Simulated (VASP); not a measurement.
# ZnPt (Cmmm) in VASP: further runs

Runs on ZnPt. Level: LDA. Tasks: single point.

Program: VASP 6.6.1. These are calculated values, not measurements. Logs are shortened: lines on timing, memory, paths and dates and some standing lists are left out, and cuts for length are marked.

## (1) The cell of the first run

It takes space group Cmmm (No. 65, orthorhombic). The conventional cell has a = 4.040 Å, b = 4.060 Å, c = 3.510 Å, α = 90.00°, β = 90.00°, γ = 90.00°. Within 3.6 Å of Zn (site symmetry mmm) lie 8 Pt at 2.68 Å and 6 Zn at 2.86 to 3.51 Å. Within 3.6 Å of Pt (site symmetry mmm) lie 8 Zn at 2.68 Å and 6 Pt at 2.86 to 3.51 Å.

## (2) Single point, LDA (strain +0.0050 x Voigt [0, 0, 0, 0, 0, 1])

The input, INCAR:

```
ALGO = Normal ; EDIFF = 1E-6
ENCUT = 570 ; GGA_COMPAT = False
ISIF = 2 ; ISMEAR = 0
LASPH = True ; LCHARG = False
LREAL = False ; LWAVE = False
NBANDS = 22 ; NELM = 120
PREC = Accurate ; SIGMA = 0.15
```

The input, KPOINTS:

```
k-points
0
Gamma
  16 16 14
```

The input, POSCAR:

```
ZnPt
1.0
    2.8640000000      0.0071600000      0.0000000000
    0.0071600000      2.8640000000      0.0000000000
    0.0000000000      0.0000000000      3.5100000000
Zn Pt
1 1
Direct
    0.5000000000      0.5000000000      0.5000000000
    0.0000000000      0.0000000000      0.0000000000
```

Potentials or basis: VASP PAW LDA potentials, release 64 (Zn, Pt_sv_GW).

The run is started by

```bash
> cat potpaw_LDA.64/Zn/POTCAR potpaw_LDA.64/Pt_sv_GW/POTCAR > POTCAR
> mpirun -np 1 vasp_std > vasp.out
```

OUTCAR:

```text
EDIFF = 1E-6
   ENCUT = 570
   ISIF = 2
   ISMEAR = 0
   LASPH = True
   LREAL = False
   NELM = 120
   PREC = Accurate

 ion  position               nearest neighbor table
   1  0.500  0.500  0.500-   2 2.68   2 2.68   2 2.68   2 2.68   2 2.68   2 2.68   2 2.68   2 2.68

   2  0.000  0.000  0.000-   1 2.68   1 2.68   1 2.68   1 2.68   1 2.68   1 2.68   1 2.68   1 2.68

  LATTYP: Found a base centered orthorhombic cell.
 ALAT       =     4.0401818735
 B/A-ratio  =     1.0050125313
 C/A-ratio  =     0.8687727706

  Lattice vectors:

 A1 = (  -0.0071600000,  -2.8640000000,   0.0000000000)
 A2 = (   2.8640000000,   0.0071600000,   0.0000000000)
 A3 = (   0.0000000000,   0.0000000000,   3.5100000000)

Analysis of symmetry for initial positions (statically):
=====================================================================
 Subroutine PRICEL returns:
 Original cell was already a primitive cell.

 Routine SETGRP: Setting up the symmetry group for a
 base centered orthorhombic supercell.

 Subroutine GETGRP returns: Found  8 space group operations
 (whereof  8 operations were pure point group operations)
 out of a pool of  8 trial point group operations.

The static configuration has the point symmetry D_2h.

Analysis of symmetry for dynamics (positions and initial velocities):
=====================================================================
 Subroutine PRICEL returns:
 Original cell was already a primitive cell.

 Routine SETGRP: Setting up the symmetry group for a
 base centered orthorhombic supercell.

 Subroutine GETGRP returns: Found  8 space group operations
 (whereof  8 operations were pure point group operations)
 out of a pool of  8 trial point group operations.

The dynamic configuration has the point symmetry D_2h.

 Subroutine INISYM returns: Found  8 space group operations
 (whereof  8 operations are pure point group operations),
 and found     1 'primitive' translations

----------------------------------------------------------------------------------------

                                     Primitive cell

  volume of cell :      28.7906

  direct lattice vectors                    reciprocal lattice vectors
     2.864000000  0.007160000  0.000000000     0.349164193 -0.000872910  0.000000000
     0.007160000  2.864000000  0.000000000    -0.000872910  0.349164193  0.000000000
     0.000000000  0.000000000  3.510000000     0.000000000  0.000000000  0.284900285

  length of vectors
     2.864008950  2.864008950  3.510000000     0.349165285  0.349165285  0.284900285

  position of ions in fractional coordinates (direct lattice)
     0.500000000  0.500000000  0.500000000
     0.000000000  0.000000000  0.000000000

  ion indices of the primitive-cell ions
   primitive index   ion index
                 1           1
                 2           2

----------------------------------------------------------------------------------------

 KPOINTS: k-points

Automatic generation of k-mesh.
 Grid dimensions read from file:
 generate k-points for:   16   16   14

 Generating k-lattice:

  Cartesian coordinates                     Fractional coordinates (reciprocal lattice)
     0.021822762 -0.000054557  0.000000000     0.062500000  0.000000000  0.000000000
    -0.000054557  0.021822762  0.000000000     0.000000000  0.062500000  0.000000000
     0.000000000  0.000000000  0.020350020     0.000000000  0.000000000  0.071428571

  Length of vectors
     0.021822830  0.021822830  0.020350020

  Shift w.r.t. Gamma in fractional coordinates (k-lattice)
     0.000000000  0.000000000  0.000000000

 Subroutine IBZKPT returns following result:
 ===========================================

 Found    584 irreducible k-points:

 Following reciprocal coordinates:
            Coordinates               Weight
  0.000000  0.000000  0.000000      1.000000
  0.062500  0.000000  0.000000      4.000000
  0.125000  0.000000  0.000000      4.000000
  0.187500  0.000000  0.000000      4.000000
  0.250000  0.000000  0.000000      4.000000
  0.312500  0.000000  0.000000      4.000000
[... 16 lines left out ...]
 -0.125000  0.062500  0.000000      4.000000
 -0.062500  0.062500  0.000000      2.000000
 [... further k-points ...]
   k-points           NKPTS =    584   k-points in BZ     NKDIM =    584   number of bands    NBANDS=     22
   number of dos      NEDOS =    301   number of ions     NIONS =      2
   total plane-waves  NPLWV =  16128
   dimension x,y,z NGX =    24 NGY =   24 NGZ =   28
   dimension x,y,z NGXF=    48 NGYF=   48 NGZF=   56
   ions per type =               1   1
   NGX,Y,Z   is equivalent  to a cutoff of  13.93, 13.93, 13.26 a.u.
   NGXF,Y,Z  is equivalent  to a cutoff of  27.86, 27.86, 26.52 a.u.
 SYSTEM =  unknown system
   PREC   = accura    normal or accurate (medium, high low for compatibility)
   ISTART =      0    job   : 0-new  1-cont  2-samecut
   ICHARG =      2    charge: 1-file 2-atom 10-const
   ISPIN  =      1    spin polarized calculation?
   LNONCOLLINEAR =      F non collinear calculations
   LSORBIT =      F    spin-orbit coupling
   LASPH  =      T    aspherical Exc in radial PAW
   ENCUT  =  570.0 eV  41.89 Ry    6.47 a.u.   5.58  5.58  6.83*2*pi/ulx,y,z
   NELM   =    120;   NELMIN=  2; NELMDL= -5     # of ELM steps
   EDIFF  = 0.1E-05   stopping-criterion for ELM
   LREAL  =      F    real-space projection
   EDIFFG = 0.1E-04   stopping-criterion for IOM
   NSW    =      0    number of steps for IOM
   IBRION =     -1    ionic relax: 0-MD 1-quasi-New 2-CG
   NFREE  =      0    steps in history (QN), initial steepest desc. (CG)
   ISIF   =      2    stress and relaxation
   ISYM   =      2    0-nonsym 1-usesym 2-fastsym
   POTIM  = 0.5000    time-step for ionic-motion
   TEBEG  =    0.0;   TEEND  =   0.0 temperature during run
   PSTRESS=    0.0 pullay stress
   NELECT =      30.0000    total number of electrons
   NUPDOWN=      -1.0000    fix difference up-down
   EMIN   =  10.00;   EMAX   =-10.00  energy-range for DOS
   EFERMI =   0.00;   METHOD = LEGACY
   ISMEAR =     0;   SIGMA  =   0.15  broadening in eV -4-tet -1-fermi 0-gaus
   EFERMI_NEDOS =   21; number of points for ismear=-14 and -15
   IALGO  =     38    algorithm
   IMIX   =      4    mixing-type and parameters
     AMIX     =   0.40;   BMIX     =  1.00
     AMIX_MAG =   1.60;   BMIX_MAG =  1.00
  volume/ion in A,a.u.               =      14.40        97.14
  Fermi-wavevector in a.u.,A,eV,Ry     =   1.659708  3.136394 37.479040  2.754632
  Thomas-Fermi vector in A             =   2.747070
   LORBIT       =      0    0 simple, 1 ext, 2 COOP (PROOUT), +10 PAW based schemes
   GGA     = CA    functional components
   LHFCALC =     F    Hartree Fock is set to
   AEXX    =    0.0000 exact exchange contribution
   IVDW    =     0    specifies the selected vdW correction
   LEPSILON=     F    determine dielectric tensor
   LRPA    =     F    only Hartree local field effects (RPA)
 non-spin polarized calculation
 Gauss-broadening in eV      SIGMA  =   0.15
  energy-cutoff  :      570.00
  volume of cell :       28.79
 maximum number of plane-waves:       912
   NGX = 11   NGY = 11   NGZ = 13

 number of electron      30.0000004 magnetization

 Free energy of the ion-electron system (eV)
  ---------------------------------------------------
  ext. energy  EPLUGINS =         0.00000000
  ---------------------------------------------------
  free energy    TOTEN  =       -10.31314404 eV

  energy without entropy =      -10.30858945  energy(sigma->0) =      -10.31086674

 E-fermi :   6.8640     XC(G=0): -13.4600

 val. band max:        6.8364248444   @ k =  -0.3125   0.1250   0.4286
 cond. band min:       6.8702827364   @ k =   0.5000   0.5000   0.0714
 fundamental gap:      0.0338578920
 Fermi energy:         6.8639687372

 k-point     1 :       0.0000    0.0000    0.0000
  band No.  band energies     occupation
      1     -91.1468      2.00000
      2     -45.5682      2.00000
      3     -45.4935      2.00000
      4     -45.4924      2.00000
      5      -3.4872      2.00000
      6      -0.8983      2.00000
[... 14 lines left out ...]
     21      22.4534      0.00000
     22      24.3489      0.00000

 k-point     2 :       0.0625    0.0000    0.0000
  band No.  band energies     occupation
      1     -91.1464      2.00000
      2     -45.5676      2.00000
      3     -45.4998      2.00000
      4     -45.4924      2.00000
      5      -3.4008      2.00000
      6      -0.8743      2.00000
[... 14 lines left out ...]
     21      22.9822      0.00000
     22      24.4005      0.00000

 k-point     3 :       0.1250    0.0000    0.0000
  band No.  band energies     occupation
      1     -91.1457      2.00000
      2     -45.5658      2.00000
      3     -45.5196      2.00000
      4     -45.4909      2.00000
      5      -3.1457      2.00000
      6      -0.8194      2.00000
[... 14 lines left out ...]
     21      24.4496      0.00000
     22      24.5984      0.00000

 k-point     4 :       0.1875    0.0000    0.0000
  band No.  band energies     occupation
      1     -91.1446      2.00000
      2     -45.5632      2.00000
      3     -45.5487      2.00000
      4     -45.4887      2.00000
      5      -2.7338      2.00000
      6      -0.7475      2.00000
[... 14 lines left out ...]
     21      24.1194      0.00000
     22      26.0412      0.00000

 k-point     5 :       0.2500    0.0000    0.0000
  band No.  band energies     occupation
      1     -91.1432      2.00000
      2     -45.5827      2.00000
      3     -45.5602      2.00000
      4     -45.4860      2.00000
      5      -2.1872      2.00000
      6      -0.6624      2.00000
[... 417 lines left out ...]
 k-point    22 :      -0.1875    0.0625    0.0000
  band No.  band energies     occupation
      1     -91.1443      2.00000
      2     -45.5626      2.00000
      3     -45.5480      2.00000
      4     -45.4954      2.00000
      5      -2.6499      2.00000
      6      -0.7207      2.00000
[... 14 lines left out ...]
     21      24.2165      0.00000
     22      26.1613      0.00000

 k-point    23 :      -0.1250    0.0625    0.0000
  band No.  band energies     occupation
      1     -91.1454      2.00000
      2     -45.5652      2.00000
      3     -45.5190      2.00000
      4     -45.4977      2.00000
      5      -3.0594      2.00000
      6      -0.7909      2.00000
[... 14 lines left out ...]
     21      24.4559      0.00000
     22      24.5448      0.00000

 k-point    24 :      -0.0625    0.0625    0.0000
  band No.  band energies     occupation
      1     -91.1462      2.00000
      2     -45.5670      2.00000
      3     -45.5001      2.00000
      4     -45.4986      2.00000
      5      -3.3140      2.00000
      6      -0.8480      2.00000
[... 14 lines left out ...]
     21      23.0242      0.00000
     22      24.4618      0.00000

 [... further k-points ...]

------------------------ aborting loop because EDIFF is reached ----------------------------------------

  FORCE on cell =-STRESS in cart. coord.  units (eV):
  Direction    XX          YY          ZZ          XY          YZ          ZX
  --------------------------------------------------------------------------------------
  -------------------------------------------------------------------------------------
  Total       -1.9386146     -1.9386146     -1.9423902     -0.0456597      0.0000000      0.0000000
  in kB     -107.8826559   -107.8826559   -108.0927639     -2.5409353      0.0000000      0.0000000
  external PRESSURE =    -107.9526919 kB  Pullay stress =       0.0000000 kB

 VOLUME and BASIS-vectors are now :
 -----------------------------------------------------------------------------
  energy-cutoff  :      570.00
  volume of cell :       28.79
      direct lattice vectors                 reciprocal lattice vectors
     2.864000000  0.007160000  0.000000000     0.349164193 -0.000872910  0.000000000
     0.007160000  2.864000000  0.000000000    -0.000872910  0.349164193  0.000000000
     0.000000000  0.000000000  3.510000000     0.000000000  0.000000000  0.284900285

 POSITION                                       TOTAL-FORCE (eV/Angst)
 -----------------------------------------------------------------------------------
      1.43558      1.43558      1.75500        -0.000000     -0.000000      0.000000
      0.00000      0.00000      0.00000         0.000000      0.000000      0.000000
 -----------------------------------------------------------------------------------
    total drift:                                0.000000      0.000000     -0.000000

  FREE ENERGIE OF THE ION-ELECTRON SYSTEM (eV)
  ---------------------------------------------------
  free  energy   TOTEN  =       -10.3131440361 eV

  energy  without entropy=      -10.3085894500  energy(sigma->0) =      -10.31086674
```

Wall time 1.9 min (1 thread of Intel Xeon 6975P-C (Granite Rapids), shared host); peak memory 0.51 GiB.

What came out:

```
Free energy            : -10.3131 eV
Pressure               : -10.8 GPa
Band gap on the k mesh : zero (bands 15 and 16 overlap by 4.58 eV)
```

Stress tensor (GPa, compression positive):
```
-10.79  -0.25   0.00
 -0.25 -10.79   0.00
  0.00   0.00 -10.81
```

Caveat: the cell differs from its parent crystal (strain +0.0050 x Voigt [0, 0, 0, 0, 0, 1]); the cell stands under tension; spin-orbit coupling is left out, which moves the levels of the heavy elements.

## (3) Single point, LDA (strain +0.0150 x Voigt [0, 0, 0, 0, 0, 1])

The input, INCAR:

```
SYSTEM = ZnPt
ALGO = Normal
EDIFF = 1E-6
ENCUT = 570
GGA_COMPAT = .False.
ISIF = 2
ISMEAR = 0
LASPH = .True.
LCHARG = .True.
LELF = .True.
LREAL = .False.
LVHAR = .True.
LWAVE = .False.
NBANDS = 22
NELM = 120
PREC = Accurate
SIGMA = 0.15
```

The input, KPOINTS:

```
k-points
0
Gamma
  16 16 14
  0 0 0
```

The input, POSCAR:

```
ZnPt
1.0
    2.8640000000      0.0214800000      0.0000000000
    0.0214800000      2.8640000000      0.0000000000
    0.0000000000      0.0000000000      3.5100000000
Zn Pt
1 1
Direct
    0.5000000000      0.5000000000      0.5000000000
    0.0000000000      0.0000000000      0.0000000000
```

Potentials or basis: VASP PAW LDA potentials, release 64 (Zn, Pt_sv_GW).

The run is started by

```bash
> cat potpaw_LDA.64/Zn/POTCAR potpaw_LDA.64/Pt_sv_GW/POTCAR > POTCAR
> mpirun -np 1 vasp_std > vasp.out
```

Run time: 2.8 min. Hardware: 1 thread of AMD EPYC 9R45 (Zen 5), shared host; peak memory 0.48 GiB.

Results (log left out):

| Item | Value |
| --- | --- |
| Free energy | -10.3123 eV |
| Pressure | -10.8 GPa |
| Band gap on the k mesh | zero (bands 15 and 16 overlap by 4.58 eV) |

Stress tensor (GPa, compression positive):
```
-10.77  -0.77   0.00
 -0.77 -10.77   0.00
  0.00   0.00 -10.76
```

Levels at points of the mesh, in eV from the Fermi level:
```
           k point  band 12  band 13  band 14  band 15  band 16  band 17  band 18  band 19
(0.00, 0.00, 0.00)    -3.96    -1.50    -1.50    -0.93     2.45     8.33     8.36     8.85
(0.50, 0.00, 0.00)    -4.22    -4.16    -2.61    -1.59     1.15     9.14     9.78    11.35
(0.50, 0.50, 0.00)    -2.58    -2.53    -0.48    -0.24     0.16     5.03     5.52     9.02
(0.00, 0.00, 0.50)    -4.90    -2.43    -2.36    -1.89    -1.00    12.46    13.57    13.65
(0.50, 0.00, 0.50)    -2.07    -1.83    -1.57    -1.25    -1.19     3.09     4.13    13.39
(0.50, 0.50, 0.50)    -5.02    -1.27     0.17     2.60     5.06     5.32     5.59     6.89
```

Caveat: the cell differs from its parent crystal (strain +0.0150 x Voigt [0, 0, 0, 0, 0, 1]); the cell stands under tension; spin-orbit coupling is left out, which moves the levels of the heavy elements.

The gap in the log of VASP goes by the Fermi energy; the results here count the filled bands.